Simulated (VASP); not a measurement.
# MgO in VASP: notebook

Runs on MgO. Level: LDA. Tasks: single point.

Everything below comes from runs of VASP 6.6.1. Logs are shortened: lines on timing, memory, paths and dates and some standing lists are left out, and cuts for length are marked.

## 1. The cell of the first run

The cell holds a slab with vacuum, 2 atoms: a = 3.166 Å, b = 3.166 Å, c = 28.000 Å, α = 90.00°, β = 90.00°, γ = 120.00°.

## 2. Single point, LDA

INCAR reads:

```
ALGO = Normal
DIPOL = 0.5 0.5 0.500
EDIFF = 1E-6
ENCUT = 520
GGA_COMPAT = F
IDIPOL = 3
ISIF = 2
ISMEAR = 0
LASPH = T
LCHARG = F
LDIPOL = T
LREAL = F
LWAVE = F
NBANDS = 11
NELM = 120
NELMDL = -8
PREC = Accurate
SIGMA = 0.02
```

KPOINTS reads:

```
k-points
0
Gamma
  9 9 1
```

POSCAR reads:

```
MgO
1.0
    3.1660000000      0.0000000000      0.0000000000
   -1.5830000000      2.7418364284      0.0000000000
    0.0000000000      0.0000000000     28.0000000000
Mg O
1 1
Direct
    0.3333333333      0.6666666667      0.5000000000
    0.6666666667      0.3333333333      0.5000000000
```

Potentials or basis: VASP PAW LDA potentials, release 64 (Mg, O).

Command:

```console
$ cat potpaw_LDA.64/Mg/POTCAR potpaw_LDA.64/O/POTCAR > POTCAR
$ mpirun -np 1 vasp_std > vasp.out
```

OUTCAR:

```text
EDIFF = 1E-6
   ENCUT = 520
   ISIF = 2
   ISMEAR = 0
   LASPH = T
   LREAL = F
   NELM = 120
   NELMDL = -8
   PREC = Accurate

 ion  position               nearest neighbor table
   1  0.333  0.667  0.500-   2 1.83   2 1.83   2 1.83
   2  0.667  0.333  0.500-   1 1.83   1 1.83   1 1.83

  LATTYP: Found a hexagonal cell.
 ALAT       =     3.1660000000
 C/A-ratio  =     8.8439671510

  Lattice vectors:

 A1 = (   3.1660000000,   0.0000000000,   0.0000000000)
 A2 = (  -1.5830000000,   2.7418364284,   0.0000000000)
 A3 = (   0.0000000000,   0.0000000000,  28.0000000000)

Analysis of symmetry for initial positions (statically):
=====================================================================
 Subroutine PRICEL returns:
 Original cell was already a primitive cell.

 Routine SETGRP: Setting up the symmetry group for a
 hexagonal supercell.

 Subroutine GETGRP returns: Found 12 space group operations
 (whereof 12 operations were pure point group operations)
 out of a pool of 24 trial point group operations.

The static configuration has the point symmetry D_3h.

Analysis of symmetry for dynamics (positions and initial velocities):
=====================================================================
 Subroutine PRICEL returns:
 Original cell was already a primitive cell.

 Routine SETGRP: Setting up the symmetry group for a
 hexagonal supercell.

 Subroutine GETGRP returns: Found 12 space group operations
 (whereof 12 operations were pure point group operations)
 out of a pool of 24 trial point group operations.

The dynamic configuration has the point symmetry D_3h.

 Subroutine INISYM returns: Found 12 space group operations
 (whereof 12 operations are pure point group operations),
 and found     1 'primitive' translations

----------------------------------------------------------------------------------------

                                     Primitive cell

  volume of cell :     243.0583

  direct lattice vectors                    reciprocal lattice vectors
     3.166000000  0.000000000  0.000000000     0.315855970  0.182359529  0.000000000
    -1.583000000  2.741836428  0.000000000     0.000000000  0.364719058  0.000000000
     0.000000000  0.000000000 28.000000000     0.000000000  0.000000000  0.035714286

  length of vectors
     3.166000000  3.166000000 28.000000000     0.364719058  0.364719058  0.035714286

  position of ions in fractional coordinates (direct lattice)
     0.333333333  0.666666667  0.500000000
     0.666666667  0.333333333  0.500000000

  ion indices of the primitive-cell ions
   primitive index   ion index
                 1           1
                 2           2

----------------------------------------------------------------------------------------

 KPOINTS: k-points

Automatic generation of k-mesh.
 Grid dimensions read from file:
 generate k-points for:    9    9    1

 Generating k-lattice:

  Cartesian coordinates                     Fractional coordinates (reciprocal lattice)
     0.035095108  0.020262170  0.000000000     0.111111111 -0.000000000  0.000000000
     0.000000000  0.040524340  0.000000000     0.000000000  0.111111111  0.000000000
     0.000000000  0.000000000  0.035714286     0.000000000  0.000000000  1.000000000

  Length of vectors
     0.040524340  0.040524340  0.035714286

  Shift w.r.t. Gamma in fractional coordinates (k-lattice)
     0.000000000  0.000000000  0.000000000

 Subroutine IBZKPT returns following result:
 ===========================================

 Found     12 irreducible k-points:

 Following reciprocal coordinates:
            Coordinates               Weight
  0.000000  0.000000  0.000000      1.000000
  0.111111  0.000000  0.000000      6.000000
  0.222222  0.000000  0.000000      6.000000
  0.333333  0.000000  0.000000      6.000000
  0.444444  0.000000  0.000000      6.000000
  0.111111  0.111111  0.000000      6.000000
  0.222222  0.111111  0.000000     12.000000
  0.333333  0.111111  0.000000     12.000000
  0.444444  0.111111  0.000000      6.000000
  0.222222  0.222222  0.000000      6.000000
  0.333333  0.222222  0.000000     12.000000
  0.333333  0.333333  0.000000      2.000000
   k-points           NKPTS =     12   k-points in BZ     NKDIM =     12   number of bands    NBANDS=     11
   number of dos      NEDOS =    301   number of ions     NIONS =      2
   total plane-waves  NPLWV = 120960
   dimension x,y,z NGX =    24 NGY =   24 NGZ =  210
   dimension x,y,z NGXF=    48 NGYF=   48 NGZF=  420
   ions per type =               1   1
   NGX,Y,Z   is equivalent  to a cutoff of  12.60, 12.60, 12.47 a.u.
   NGXF,Y,Z  is equivalent  to a cutoff of  25.20, 25.20, 24.94 a.u.
 SYSTEM =  unknown system
   PREC   = accura    normal or accurate (medium, high low for compatibility)
   ISTART =      0    job   : 0-new  1-cont  2-samecut
   ICHARG =      2    charge: 1-file 2-atom 10-const
   ISPIN  =      1    spin polarized calculation?
   LNONCOLLINEAR =      F non collinear calculations
   LSORBIT =      F    spin-orbit coupling
   LASPH  =      T    aspherical Exc in radial PAW
   ENCUT  =  520.0 eV  38.22 Ry    6.18 a.u.   5.89  5.89 52.06*2*pi/ulx,y,z
   NELM   =    120;   NELMIN=  2; NELMDL= -8     # of ELM steps
   EDIFF  = 0.1E-05   stopping-criterion for ELM
   LREAL  =      F    real-space projection
   EDIFFG = 0.1E-04   stopping-criterion for IOM
   NSW    =      0    number of steps for IOM
   IBRION =     -1    ionic relax: 0-MD 1-quasi-New 2-CG
   NFREE  =      0    steps in history (QN), initial steepest desc. (CG)
   ISIF   =      2    stress and relaxation
   ISYM   =      2    0-nonsym 1-usesym 2-fastsym
   POTIM  = 0.5000    time-step for ionic-motion
   TEBEG  =    0.0;   TEEND  =   0.0 temperature during run
   PSTRESS=    0.0 pullay stress
   NELECT =       8.0000    total number of electrons
   NUPDOWN=      -1.0000    fix difference up-down
   EMIN   =  10.00;   EMAX   =-10.00  energy-range for DOS
   EFERMI =   0.00;   METHOD = LEGACY
   ISMEAR =     0;   SIGMA  =   0.02  broadening in eV -4-tet -1-fermi 0-gaus
   EFERMI_NEDOS =   21; number of points for ismear=-14 and -15
   IALGO  =     38    algorithm
   IMIX   =      4    mixing-type and parameters
     AMIX     =   0.40;   BMIX     =  1.00
     AMIX_MAG =   1.60;   BMIX_MAG =  1.00
  volume/ion in A,a.u.               =     121.53       820.12
  Fermi-wavevector in a.u.,A,eV,Ry     =   0.524648  0.991441  3.745078  0.275255
  Thomas-Fermi vector in A             =   1.544500
   LORBIT       =      0    0 simple, 1 ext, 2 COOP (PROOUT), +10 PAW based schemes
   GGA     = CA    functional components
   LHFCALC =     F    Hartree Fock is set to
   AEXX    =    0.0000 exact exchange contribution
   IVDW    =     0    specifies the selected vdW correction
   LEPSILON=     F    determine dielectric tensor
   LRPA    =     F    only Hartree local field effects (RPA)
 non-spin polarized calculation
 Gauss-broadening in eV      SIGMA  =   0.02
  energy-cutoff  :      520.00
  volume of cell :      243.06
 maximum number of plane-waves:      6580
 NGX is ok and might be reduce to    24
   NGX = 11   NGY = 11   NGZ =105

 number of electron       7.9999991 magnetization

 dipolmoment           0.000000      0.000000     -0.000000 electrons x Angstroem

 Free energy of the ion-electron system (eV)
  ---------------------------------------------------
  ext. energy  EPLUGINS =         0.00000000
  ---------------------------------------------------
  free energy    TOTEN  =       -11.99423875 eV

  energy without entropy =      -11.99423875  energy(sigma->0) =      -11.99423875

 E-fermi :  -5.2301     XC(G=0):  -1.4404

 val. band max:       -5.3906123618   @ k =   0.3333   0.3333   0.0000
 cond. band min:      -1.6880908418   @ k =   0.0000   0.0000   0.0000
 fundamental gap:      3.7025215199
 Fermi energy:        -5.2301231079

 k-point     1 :       0.0000    0.0000    0.0000
  band No.  band energies     occupation
      1     -20.5646      2.00000
      2      -6.4985      2.00000
      3      -5.6331      2.00000
      4      -5.6331      2.00000
      5      -1.6881      0.00000
      6       0.0561      0.00000
      7       0.6272      0.00000
      8       0.9470      0.00000
      9       1.0429      0.00000
     10       1.8181      0.00000
     11       1.9433      0.00000

 k-point     2 :       0.1111    0.0000    0.0000
  band No.  band energies     occupation
      1     -20.5026      2.00000
      2      -6.3972      2.00000
      3      -5.9854      2.00000
      4      -5.6582      2.00000
      5      -1.3104      0.00000
      6       0.2434      0.00000
      7       0.8767      0.00000
      8       1.1829      0.00000
      9       1.3038      0.00000
     10       2.0405      0.00000
     11       2.2104      0.00000

 k-point     3 :       0.2222    0.0000    0.0000
  band No.  band energies     occupation
      1     -20.3414      2.00000
      2      -6.7163      2.00000
      3      -6.1265      2.00000
      4      -5.7205      2.00000
      5      -0.3915      0.00000
      6       0.7754      0.00000
      7       1.6217      0.00000
      8       1.8918      0.00000
      9       2.0669      0.00000
     10       2.7069      0.00000
     11       2.9836      0.00000
[... 99 lines left out ...]
 k-point    11 :       0.3333    0.2222    0.0000
  band No.  band energies     occupation
      1     -19.9681      2.00000
      2      -7.4699      2.00000
      3      -6.4939      2.00000
      4      -5.4529      2.00000
      5       2.9422      0.00000
      6       3.1197      0.00000
      7       4.5735      0.00000
      8       5.1344      0.00000
      9       5.3166      0.00000
     10       5.5418      0.00000
     11       5.6965      0.00000

 k-point    12 :       0.3333    0.3333    0.0000
  band No.  band energies     occupation
      1     -19.9346      2.00000
      2      -7.1619      2.00000
      3      -6.9646      2.00000
      4      -5.3906      2.00000
      5       3.7872      0.00000
      6       4.2860      0.00000
      7       4.3058      0.00000
      8       4.4412      0.00000
      9       5.8423      0.00000
     10       6.6045      0.00000
     11       7.2258      0.00000

------------------------ aborting loop because EDIFF is reached ----------------------------------------

 vacuum level on the upper side and lower side of the slab       (xc-potential included)        -0.010        -0.010

  FORCE on cell =-STRESS in cart. coord.  units (eV):
  Direction    XX          YY          ZZ          XY          YZ          ZX
  --------------------------------------------------------------------------------------
  -------------------------------------------------------------------------------------
  Total        2.1619974      2.1619974     -0.0212589      0.0000000      0.0000000      0.0000000
  in kB       14.2513256     14.2513256     -0.1401333      0.0000000      0.0000000      0.0000000
  external PRESSURE =       9.4541726 kB  Pullay stress =       0.0000000 kB

 VOLUME and BASIS-vectors are now :
 -----------------------------------------------------------------------------
  energy-cutoff  :      520.00
  volume of cell :      243.06
      direct lattice vectors                 reciprocal lattice vectors
     3.166000000  0.000000000  0.000000000     0.315855970  0.182359529  0.000000000
    -1.583000000  2.741836428  0.000000000     0.000000000  0.364719058  0.000000000
     0.000000000  0.000000000 28.000000000     0.000000000  0.000000000  0.035714286

 POSITION                                       TOTAL-FORCE (eV/Angst)
 -----------------------------------------------------------------------------------
     -0.00000      1.82789     14.00000        -0.000000      0.000000      0.000000
      1.58300      0.91395     14.00000         0.000000     -0.000000      0.000000
 -----------------------------------------------------------------------------------
    total drift:                               -0.000000      0.000000      0.000000

  FREE ENERGIE OF THE ION-ELECTRON SYSTEM (eV)
  ---------------------------------------------------
  free  energy   TOTEN  =       -11.9942387455 eV

  energy  without entropy=      -11.9942387455  energy(sigma->0) =      -11.99423875

 vacuum level on the upper side and lower side of the slab         0.620         0.620
```

Run time: 42 s. Hardware: 1 thread of Intel Xeon Platinum 8175M at 2.50GHz (Skylake/Cascade Lake), shared host; peak memory 0.27 GiB.

What came out:

```yaml
Free_energy: -11.9942 eV
Band_gap_on_the_k_mesh: 3.70 eV, indirect (least direct gap 3.94 eV)
```

## 3. Single point, LDA

This run uses another cell than the first one, of 124.77 Å³/atom, 1.027 times its volume.

INCAR reads:

```
PREC = Accurate
ENCUT = 520
EDIFF = 1E-6
ISMEAR = 0
SIGMA = 0.02
LREAL = F
LASPH = T
NELM = 120
ALGO = Normal
ISIF = 2
LWAVE = F
LCHARG = F
LDIPOL = T
IDIPOL = 3
DIPOL = 0.5 0.5 0.500
GGA = CA
NBANDS = 11
GGA_COMPAT = F
NELMDL = -8
```

KPOINTS reads:

```
regular mesh
0
Gamma
  9 9 1
```

POSCAR reads:

```
MgO
1.0
    3.2080000000      0.0000000000      0.0000000000
   -1.6040000000      2.7782094953      0.0000000000
    0.0000000000      0.0000000000     28.0000000000
Mg O
1 1
Direct
    0.3333333333      0.6666666667      0.5000000000
    0.6666666667      0.3333333333      0.5000000000
```

Potentials or basis: VASP PAW LDA potentials, release 64 (Mg, O).

Command:

```console
$ cat potpaw_LDA.64/Mg/POTCAR potpaw_LDA.64/O/POTCAR > POTCAR
$ mpirun -np 1 vasp_std > vasp.out
```

Run time: 43 s. Hardware: 1 thread of Intel Xeon Platinum 8175M at 2.50GHz (Skylake/Cascade Lake), shared host; peak memory 0.26 GiB.

The run converged. Its results:

- Free energy: -12.0358 eV
- Band gap on the k mesh: 3.60 eV, indirect (least direct gap 3.89 eV)

Levels at points of the mesh, in eV from the valence-band top:
| k point | band 1 | band 2 | band 3 | band 4 | band 5 | band 6 | band 7 | band 8 |
| --- | --- | --- | --- | --- | --- | --- | --- | --- |
| (0.00, 0.00, 0.00) | -15.13 | -1.06 | -0.28 | -0.28 | 3.60 | 5.40 | 5.98 | 6.30 |
